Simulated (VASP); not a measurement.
# Si23O47 (a cell with a defect) in VASP: single point with r2SCAN

Aim: the single point of Si23O47 (a cell with a defect) with r2SCAN.

Program: VASP 6.6.1. These are calculated values, not measurements. Logs are shortened: lines on timing, memory, paths and dates and some standing lists are left out, and cuts for length are marked.

### Step 1. The cell of the first run

The cell holds a defect, 70 atoms: a = 8.389 Å, b = 8.389 Å, c = 8.036 Å, α = 90.00°, β = 90.00°, γ = 90.00°.

### Step 2. Single point, r2SCAN, collinear spin

The input, POSCAR:

```
Si23O47
1.0
    8.3886930000      0.0000000000      0.0000000000
    0.0000000000      8.3886930000      0.0000000000
    0.0000000000      0.0000000000      8.0356430000
Si O
23 47
Direct
    0.0051730000      0.9947260000      0.9993880000
    0.0065640000      0.9935730000      0.3368010000
    0.9973520000      0.0028410000      0.6667510000
    0.0013580000      0.5021780000      0.0016960000
    0.0016650000      0.5013210000      0.3339070000
    0.9998890000      0.4988240000      0.6676560000
    0.4981930000      0.9989330000      0.0017170000
    0.4992200000      0.9988720000      0.3339200000
    0.5007270000      0.0000110000      0.6676200000
    0.4813780000      0.5184800000      0.9863950000
    0.5004750000      0.4999910000      0.6478740000
    0.2519280000      0.2511870000      0.1713640000
    0.2515920000      0.2510830000      0.4964570000
    0.2514140000      0.2499980000      0.8334770000
    0.2582540000      0.7417570000      0.1662070000
    0.2553100000      0.7453960000      0.4999920000
    0.2475830000      0.7526980000      0.8306150000
    0.7713790000      0.2289170000      0.1704630000
    0.7452070000      0.2553170000      0.5025460000
    0.7448990000      0.2556160000      0.8371890000
    0.7487920000      0.7478630000      0.1718160000
    0.7494670000      0.7487530000      0.4968500000
    0.7502950000      0.7485610000      0.8335750000
    0.1559940000      0.1534070000      0.0011010000
    0.1489880000      0.1472000000      0.3341340000
    0.1532100000      0.1529550000      0.6673580000
    0.1511190000      0.6539310000      0.9974870000
    0.1539940000      0.6517870000      0.3328600000
    0.1481730000      0.6545960000      0.6672340000
    0.6504910000      0.1593590000      0.0088740000
    0.6530530000      0.1559190000      0.3288060000
    0.6545800000      0.1503540000      0.6721480000
    0.6522310000      0.6472970000      0.0026990000
    0.6603550000      0.6564640000      0.3340430000
    0.6532940000      0.6540840000      0.6660430000
    0.3524510000      0.3480960000      0.0027760000
    0.3439280000      0.3390700000      0.3328400000
    0.3459470000      0.3469570000      0.6659850000
    0.3464930000      0.8488670000      0.9974480000
    0.3486170000      0.8461830000      0.3330720000
    0.3451300000      0.8527090000      0.6675350000
    0.8405370000      0.3497230000      0.0088240000
    0.8439630000      0.3476020000      0.3290520000
    0.8503170000      0.3455400000      0.6724400000
    0.8465470000      0.8441660000      0.0013060000
    0.8528640000      0.8513090000      0.3340850000
    0.8471390000      0.8469870000      0.6674700000
    0.0958510000      0.4021260000      0.1667320000
    0.0945420000      0.4009870000      0.5001800000
    0.0973980000      0.4024650000      0.8362990000
    0.1018610000      0.8984700000      0.1657090000
    0.0988120000      0.9011640000      0.5032790000
    0.0967390000      0.9031460000      0.8322830000
    0.6037960000      0.3945890000      0.5121950000
    0.5925850000      0.4071200000      0.8376620000
    0.5980320000      0.9035790000      0.1667880000
    0.5991160000      0.9058400000      0.5003190000
    0.5977790000      0.9031700000      0.8361850000
    0.4016980000      0.0943340000      0.1675860000
    0.4042380000      0.0965580000      0.5004580000
    0.4053190000      0.0988850000      0.8347960000
    0.4032130000      0.5979360000      0.1535320000
    0.3961480000      0.6023810000      0.5072730000
    0.3972930000      0.6026890000      0.8217480000
    0.9108880000      0.0893700000      0.1661450000
    0.9019020000      0.0983260000      0.5003160000
    0.9025720000      0.0974860000      0.8386930000
    0.9052170000      0.5985720000      0.1677900000
    0.9041360000      0.5960120000      0.5006130000
    0.9018310000      0.5951310000      0.8347220000
```

The input, INCAR.step1:

```
SYSTEM = Si23O47
PREC = Accurate
ENCUT = 580
ISMEAR = -1
SIGMA = 0.05
LREAL = Auto
LASPH = .TRUE.
NELM = 200
ISPIN = 2
MAGMOM = 0 0 0 0 0 0 0 0 0 0.286 0 0 0 0 0 0 0 0.286 0 0 0 0 0 0 0 0 0 0 0 0 0 0 0 0.286 0 0 0.286 0 0 0 0 0 0 0 0 0 0 0 0 0 0 0 0 0.286 0 0 0 0 0 0 0 0.286 0.286 0 0 0 0 0 0 0
NBANDS = 232
ISYM = -1
GGA = PE
ALGO = Normal
EDIFF = 1E-5
LWAVE = .TRUE.
LCHARG = .FALSE.
GGA_COMPAT = .FALSE.
KPAR = 1
```

The input, INCAR.step2:

```
SYSTEM = Si23O47
PREC = Accurate
ENCUT = 580
EDIFF = 1E-6
ISMEAR = -1
SIGMA = 0.05
LREAL = Auto
LASPH = .TRUE.
NELM = 200
ALGO = Normal
ISIF = 2
LWAVE = .FALSE.
LCHARG = .TRUE.
ISPIN = 2
MAGMOM = 0 0 0 0 0 0 0 0 0 0.286 0 0 0 0 0 0 0 0.286 0 0 0 0 0 0 0 0 0 0 0 0 0 0 0 0.286 0 0 0.286 0 0 0 0 0 0 0 0 0 0 0 0 0 0 0 0 0.286 0 0 0 0 0 0 0 0.286 0.286 0 0 0 0 0 0 0
LORBIT = 11
METAGGA = R2SCAN
LMIXTAU = .TRUE.
LELF = .TRUE.
LVHAR = .TRUE.
NBANDS = 232
ISYM = -1
ISTART = 1
GGA_COMPAT = .FALSE.
KPAR = 1
```

The input, KPOINTS:

```
explicit points
1
Reciprocal
  0.25000000   0.25000000   0.25000000 1
```

Potentials or basis: VASP PAW PBE potentials, release 64 (Si, O).

Command:

```sh
$ cat potpaw_PBE.64/Si/POTCAR potpaw_PBE.64/O/POTCAR > POTCAR
$ cp INCAR.step1 INCAR
$ mpirun -np 4 vasp_std > vasp.out
$ cp INCAR.step2 INCAR
$ mpirun -np 4 vasp_std > vasp.out
```

OUTCAR:

```text
SYSTEM = Si23O47
   PREC = Accurate
   ENCUT = 580
   EDIFF = 1E-6
   ISMEAR = -1
   LREAL = Auto
   LASPH = .TRUE.
   NELM = 200
   ISIF = 2
   ISPIN = 2
   LORBIT = 11
   METAGGA = R2SCAN
   ISYM = -1
   ISTART = 1

 ion  position               nearest neighbor table
   1  0.005  0.995  0.999-  53 1.73  65 1.75  51 1.76  67 1.78  45 1.83  24 1.84   3 2.67   2 2.71
                            18 3.10
   2  0.007  0.994  0.337-  52 1.73  46 1.76  25 1.76  51 1.78  65 1.78  66 1.81   3 2.65   1 2.71
                            18 3.09
   3  0.997  0.003  0.667-  66 1.75  53 1.78  67 1.78  52 1.78  26 1.82  47 1.82   2 2.65   1 2.67
[... 74 lines left out ...]
  57  0.599  0.906  0.500-   8 1.76   9 1.76  22 1.82
  58  0.598  0.903  0.836-   7 1.76   9 1.78  23 1.82
  59  0.402  0.094  0.168-   7 1.75   8 1.76  12 1.82
  60  0.404  0.097  0.500-   8 1.76   9 1.77  13 1.82
  61  0.405  0.099  0.835-   7 1.76   9 1.77  14 1.81
  62  0.403  0.598  0.154-  10 1.64  15 1.72
  63  0.396  0.602  0.507-  11 1.67  16 1.68
  64  0.397  0.603  0.822-  10 1.66  17 1.78  11 1.86
  65  0.911  0.089  0.166-  18 1.66   1 1.75   2 1.78
  66  0.902  0.098  0.500-   3 1.75   2 1.81  19 1.86
  67  0.903  0.097  0.839-   1 1.78   3 1.78  20 1.87
  68  0.905  0.599  0.168-   4 1.76   5 1.76  21 1.81
  69  0.904  0.596  0.501-   5 1.76   6 1.76  22 1.82
  70  0.902  0.595  0.835-   4 1.76   6 1.77  23 1.81

IMPORTANT INFORMATION: All symmetrisations will be switched off!
NOSYMM: (Re-)initialisation of all symmetry stuff for point group C_1.

----------------------------------------------------------------------------------------

                                     Primitive cell

  volume of cell :     565.4696

  direct lattice vectors                    reciprocal lattice vectors
     8.388693000  0.000000000  0.000000000     0.119208082  0.000000000  0.000000000
     0.000000000  8.388693000  0.000000000     0.000000000  0.119208082  0.000000000
     0.000000000  0.000000000  8.035643000     0.000000000  0.000000000  0.124445548

  length of vectors
     8.388693000  8.388693000  8.035643000     0.119208082  0.119208082  0.124445548

  position of ions in fractional coordinates (direct lattice)
     0.005173000  0.994726000  0.999388000
     0.006564000  0.993573000  0.336801000
     0.997352000  0.002841000  0.666751000
     0.001358000  0.502178000  0.001696000
     0.001665000  0.501321000  0.333907000
     0.999889000  0.498824000  0.667656000
[... 62 lines left out ...]
     0.904136000  0.596012000  0.500613000
     0.901831000  0.595131000  0.834722000

  ion indices of the primitive-cell ions
   primitive index   ion index
                 1           1
                 2           2
                 3           3
                 4           4
                 5           5
                 6           6
[... 62 lines left out ...]
                69          69
                70          70

----------------------------------------------------------------------------------------

 KPOINTS: explicit points

Read explicit list of k-points.

 Found      1 k-points:

 Following reciprocal coordinates:
            Coordinates               Weight
  0.250000  0.250000  0.250000      1.000000
   k-points           NKPTS =      1   k-points in BZ     NKDIM =      1   number of bands    NBANDS=    232
   number of dos      NEDOS =    301   number of ions     NIONS =     70
   total plane-waves  NPLWV = 313600
   dimension x,y,z NGX =    70 NGY =   70 NGZ =   64
   dimension x,y,z NGXF=   140 NGYF=  140 NGZF=  128
   ions per type =              23  47
   NGX,Y,Z   is equivalent  to a cutoff of  13.87, 13.87, 13.24 a.u.
   NGXF,Y,Z  is equivalent  to a cutoff of  27.75, 27.75, 26.48 a.u.
 SYSTEM =  Si23O47
   PREC   = accura    normal or accurate (medium, high low for compatibility)
   ISTART =      1    job   : 0-new  1-cont  2-samecut
[... 18 lines left out ...]
   NELECT =     374.0000    total number of electrons
   NUPDOWN=      -1.0000    fix difference up-down
   EMIN   =  10.00;   EMAX   =-10.00  energy-range for DOS
   EFERMI =   0.00;   METHOD = LEGACY
   ISMEAR =    -1;   SIGMA  =   0.05  broadening in eV -4-tet -1-fermi 0-gaus
   EFERMI_NEDOS =   21; number of points for ismear=-14 and -15
   IALGO  =     38    algorithm
   IMIX   =      4    mixing-type and parameters
     AMIX     =   0.40;   BMIX     =  1.00
     AMIX_MAG =   1.60;   BMIX_MAG =  1.00
  volume/ion in A,a.u.               =       8.08        54.51
  Fermi-wavevector in a.u.,A,eV,Ry     =   1.426359  2.695428 27.681067  2.034501
  Thomas-Fermi vector in A             =   2.546645
   LORBIT       =     11    0 simple, 1 ext, 2 COOP (PROOUT), +10 PAW based schemes
   METAGGA = R2SCAN    functional components
   LHFCALC =     F    Hartree Fock is set to
   AEXX    =    0.0000 exact exchange contribution
   IVDW    =     0    specifies the selected vdW correction
   LEPSILON=     F    determine dielectric tensor
   LRPA    =     F    only Hartree local field effects (RPA)
 spin polarized calculation
  energy-cutoff  :      580.00
  volume of cell :      565.47
 maximum number of plane-waves:     17936
 NGX is ok and might be reduce to    70

 number of electron     373.9999981 magnetization      -0.0060474

 number of electron     373.9999981 magnetization       0.0002241

 Free energy of the ion-electron system (eV)
  ---------------------------------------------------
  ext. energy  EPLUGINS =         0.00000000
  ---------------------------------------------------
  free energy    TOTEN  =      -675.75136701 eV

  energy without entropy =     -675.66510211  energy(sigma->0) =     -675.70823456

 E-fermi :   6.9279     XC(G=0): -12.6091

 val. band max:        6.8296702078   @ k =   0.2500   0.2500   0.2500
 cond. band min:       7.0188884651   @ k =   0.2500   0.2500   0.2500
 fundamental gap:      0.1892182573
 Fermi energy:         6.9278965192

 spin component 1

 k-point     1 :       0.2500    0.2500    0.2500
  band No.  band energies     occupation
      1     -16.0860      1.00000
      2     -15.6021      1.00000
      3     -15.4349      1.00000
      4     -15.2726      1.00000
      5     -14.9874      1.00000
      6     -14.8886      1.00000
[... 191 lines left out ...]
    198      15.8927      0.00000
    199      16.0850      0.00000
 Fermi energy:         6.9278965192

 spin component 2

 k-point     1 :       0.2500    0.2500    0.2500
  band No.  band energies     occupation
      1     -16.0860      1.00000
      2     -15.6021      1.00000
      3     -15.4349      1.00000
      4     -15.2726      1.00000
      5     -14.9874      1.00000
      6     -14.8886      1.00000
[... 191 lines left out ...]
    198      15.8927      0.00000
    199      16.0850      0.00000
 [bands above 199 left out]

------------------------ aborting loop because EDIFF is reached ----------------------------------------

  FORCE on cell =-STRESS in cart. coord.  units (eV):
  Direction    XX          YY          ZZ          XY          YZ          ZX
  --------------------------------------------------------------------------------------
  -------------------------------------------------------------------------------------
  Total       -1.8624967     -1.9971929    -10.0395078     -3.8632929     -2.9402752      5.2352796
  in kB       -5.2771186     -5.6587612    -28.4455129    -10.9460892     -8.3308503     14.8334178
  external PRESSURE =     -13.1271309 kB  Pullay stress =       0.0000000 kB

 VOLUME and BASIS-vectors are now :
 -----------------------------------------------------------------------------
  energy-cutoff  :      580.00
  volume of cell :      565.47
      direct lattice vectors                 reciprocal lattice vectors
     8.388693000  0.000000000  0.000000000     0.119208082  0.000000000  0.000000000
     0.000000000  8.388693000  0.000000000     0.000000000  0.119208082  0.000000000
     0.000000000  0.000000000  8.035643000     0.000000000  0.000000000  0.124445548

 POSITION                                       TOTAL-FORCE (eV/Angst)
 -----------------------------------------------------------------------------------
      0.04339      8.34445      8.03073        -0.007119      0.011328      0.024644
      0.05506      8.33478      2.70641         0.009666      0.002148     -0.003650
      8.36648      0.02383      5.35777         0.027706     -0.012446     -0.007075
      0.01139      4.21262      0.01363         0.020119      0.012144      0.018940
      0.01397      4.20543      2.68316         0.008898      0.012999     -0.000797
      8.38776      4.18448      5.36505         0.000272      0.001893     -0.024864
[... 62 lines left out ...]
      7.58452      4.99976      4.02275         0.029565     -0.035542      0.008864
      7.56518      4.99237      6.70753         0.017064     -0.017259      0.008612
 -----------------------------------------------------------------------------------
    total drift:                                0.001180      0.005204     -0.016058

  FREE ENERGIE OF THE ION-ELECTRON SYSTEM (eV)
  ---------------------------------------------------
  free  energy   TOTEN  =      -675.7513670143 eV

  energy  without entropy=     -675.6651021139  energy(sigma->0) =     -675.70823456

 total charge

# of ion       s       p       d       tot
------------------------------------------
    1        0.571   0.862   0.000   1.433
    2        0.577   0.881   0.000   1.458
    3        0.568   0.848   0.000   1.416
    4        0.571   0.860   0.000   1.431
    5        0.570   0.858   0.000   1.428
    6        0.570   0.859   0.000   1.428
[... 62 lines left out ...]
   69        1.555   3.704   0.000   5.259
   70        1.554   3.712   0.000   5.266
--------------------------------------------------
tot         86.375 193.554   0.000 279.929

 magnetization (x)

# of ion       s       p       d       tot
------------------------------------------
    1       -0.000  -0.000   0.000  -0.000
    2        0.000   0.000   0.000   0.000
    3       -0.000  -0.000   0.000  -0.000
    4        0.000   0.000   0.000   0.000
    5        0.000   0.000   0.000   0.000
    6       -0.000  -0.000   0.000  -0.000
[... 62 lines left out ...]
   69       -0.000  -0.000   0.000  -0.000
   70        0.000   0.000   0.000   0.000
--------------------------------------------------
tot         -0.000  -0.000   0.000  -0.000
```

Run time: 14 min. Hardware: 4 MPI ranks of AMD EPYC 7R13 (Zen 3), shared host; peak memory 0.43 GiB.

What came out:

- Free energy: -675.7514 eV
- Pressure: -1.3 GPa
- Largest force: 0.279 eV/Å
- Net moment: 0.00 μB per cell
- Valence electrons inside the program's atomic spheres: Si 1.43, 1.46, 1.42, 1.50, 1.44, 1.45, 1.51, 1.41 (each value once); O 5.25, 5.27, 5.26, 5.24, 5.23, 5.19, 5.28, 5.22, 5.21, 5.20, 5.30, 5.34 (each value once)

Forces on the atoms (eV/Å):
```
Si  -0.007  0.011  0.025
Si   0.010  0.002 -0.004
Si   0.028 -0.012 -0.007
Si   0.020  0.012  0.019
Si   0.009  0.013 -0.001
Si   0.000  0.002 -0.025
Si  -0.007  0.002  0.033
Si  -0.021  0.016 -0.004
Si  -0.014  0.025 -0.033
Si  -0.042  0.008 -0.095
Si  -0.037  0.002 -0.128
Si   0.072  0.019  0.028
Si   0.069  0.023 -0.034
Si  -0.017 -0.038 -0.018
Si  -0.022  0.012  0.076
Si   0.008  0.000 -0.028
Si  -0.011  0.021 -0.041
Si   0.092 -0.130  0.026
Si  -0.008 -0.019 -0.023
Si  -0.019 -0.010 -0.006
Si  -0.024 -0.024 -0.002
Si  -0.032 -0.026  0.004
Si   0.036  0.038 -0.019
O    0.022  0.027 -0.011
O    0.017  0.023 -0.002
O    0.023  0.039  0.019
O    0.058 -0.002 -0.008
O    0.030  0.007  0.001
O    0.045 -0.003  0.000
O    0.090  0.047 -0.014
O    0.077  0.048 -0.006
O    0.000  0.054  0.013
O   -0.032  0.015  0.000
O    0.184  0.180 -0.013
O   -0.001 -0.001 -0.002
O   -0.011  0.038 -0.009
O   -0.214 -0.178  0.010
O   -0.004 -0.007  0.002
O    0.004 -0.063 -0.004
O   -0.008 -0.052  0.006
O    0.000 -0.060  0.006
O   -0.028 -0.076 -0.001
O   -0.034 -0.071 -0.005
O   -0.081  0.008 -0.011
O   -0.026 -0.037 -0.024
O   -0.028 -0.055  0.013
O   -0.031 -0.032  0.011
O   -0.036  0.039 -0.009
O   -0.025  0.042  0.006
O   -0.030  0.034 -0.009
O   -0.042  0.036 -0.008
O   -0.043  0.042 -0.040
O   -0.023  0.026  0.034
O    0.098 -0.021  0.193
O    0.008  0.015  0.038
O   -0.019  0.036 -0.012
O   -0.034  0.016  0.006
O   -0.029  0.011 -0.003
O    0.035 -0.065 -0.032
O    0.034 -0.065  0.018
O    0.007 -0.029  0.012
O   -0.074  0.073 -0.204
O   -0.067  0.098  0.163
O    0.036 -0.029  0.142
O   -0.072  0.083 -0.014
O    0.028 -0.024  0.035
O    0.036 -0.033 -0.027
O    0.032 -0.029 -0.023
O    0.030 -0.036  0.009
O    0.017 -0.017  0.009
```

Stress tensor (GPa, compression positive):
```
-0.53 -1.09  1.48
-1.09 -0.57 -0.83
 1.48 -0.83 -2.84
```

Caveat: the PAW data sets were made with another functional, which shifts forces and pressure a little.
